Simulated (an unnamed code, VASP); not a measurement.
## YGe3Sb in VASP and in the unnamed code

File INCAR:

```
PREC = Accurate
ENCUT = 600
EDIFF = 1E-6
ISMEAR = 0
SIGMA = 0.1
LREAL = False
LASPH = True
NELM = 60
ALGO = Normal
ISIF = 3
LWAVE = False
LCHARG = False
GGA = PE
IBRION = 2
NSW = 90
EDIFFG = -0.04
```

The input KPOINTS:

```
regular mesh
0
Gamma
  4 4 4
```

File POSCAR:

```
YGe3Sb
1.0
    4.6752294823      0.0000000000      0.0000000000
    0.0000000000      4.6752294823      0.0000000000
    0.0000000000      0.0000000000      4.6752294823
Y Ge Sb
1 3 1
Direct
    0.0000000000      0.0000000000      0.0000000000
    0.0000000000      0.5000000000      0.5000000000
    0.5000000000      0.0000000000      0.5000000000
    0.5000000000      0.5000000000      0.0000000000
    0.5000000000      0.5000000000      0.5000000000
```

Input for the unnamed code:

```yaml
crystal:
  lattice:
    - [4.6752294823, 0.0, 0.0]
    - [0.0, 4.6752294823, 0.0]
    - [0.0, 0.0, 4.6752294823]
  atoms:
    - { symbol: "Y", position: [0.0, 0.0, 0.0] }
    - { symbol: Ge, position: [0.0, 0.5, 0.5] }
    - { symbol: Ge, position: [0.5, 0.0, 0.5] }
    - { symbol: Ge, position: [0.5, 0.5, 0.0] }
    - { symbol: Sb, position: [0.5, 0.5, 0.5] }
basis:
  ecutwfc: 420
kpoints:
  mp_grid: { grid: [4, 4, 4] }
hamiltonian:
  xc: pbe
scf:
  occupations: { method: gaussian, width: 0.1 }
  lower_state_search: "off"
output:
  forces: true
  stress: true
  eigenvalues: true
relax:
  adjacent_minimum: "off"
  f_tol: 0.04
  max_steps: 70
  cell: { stress_tol: 0.4 }
```

Alike in both runs: task relaxation of cell and atoms; functional PBE; k mesh 4 × 4 × 4; occupations gaussian, width 0.1 eV; no spin polarisation.

|  | VASP | unnamed code |
| --- | --- | --- |
| version | VASP 6.6.1 | unnamed code |
| potentials or method | VASP PAW PBE potentials, release 64 (Y_sv, Ge_d, Sb), cutoff 600 eV | scalar-relativistic, plane waves, PAW |
| valence electrons in the cell | 58 | 68 |

VASP gave:

| Item | Value |
| --- | --- |
| gap on the k mesh at the Fermi level, each at its own relaxed structure (eV) | none |
| relaxed volume (Å³/atom) | 28.33 |
| relaxed cell length with the largest relative difference (Å) | 5.213 |

**Question.** Which values does the unnamed code return?

**Answer.** gap on the k mesh at the Fermi level, each at its own relaxed structure (eV): none; relaxed volume (Å³/atom): 28.18; relaxed cell length with the largest relative difference (Å): 5.204.

A gap of «none» marks a metal or a gap that the smearing closes. VASP's potentials hold 58 valence electrons a cell and the unnamed code's 68, so a difference there can come from the potentials and not from the codes.

Spin-orbit coupling is off throughout. Noted on VASP's run: the volume moved by over 15 %.

Run times:

|  | VASP | unnamed code |
| --- | --- | --- |
| wall time | not given | 20 s |
| run on | 1 core | 1 thread |
| processor | Intel Xeon 6975P-C (Granite Rapids) | Arm Neoverse V2 |
| launch command | `mpirun -np 1 vasp_std > vasp.out` | `dft run input.yaml --threads 1 --pin off --max-ram 2560MiB --backend cpu --events-out ev --progress --plain --runs-dir out` |

Each time is that of a single run on a host shared with other jobs, which can slow it. The unnamed code's time covers its whole relaxation, of 7 steps. The unnamed code was a development build. These times show the scale of the cost.
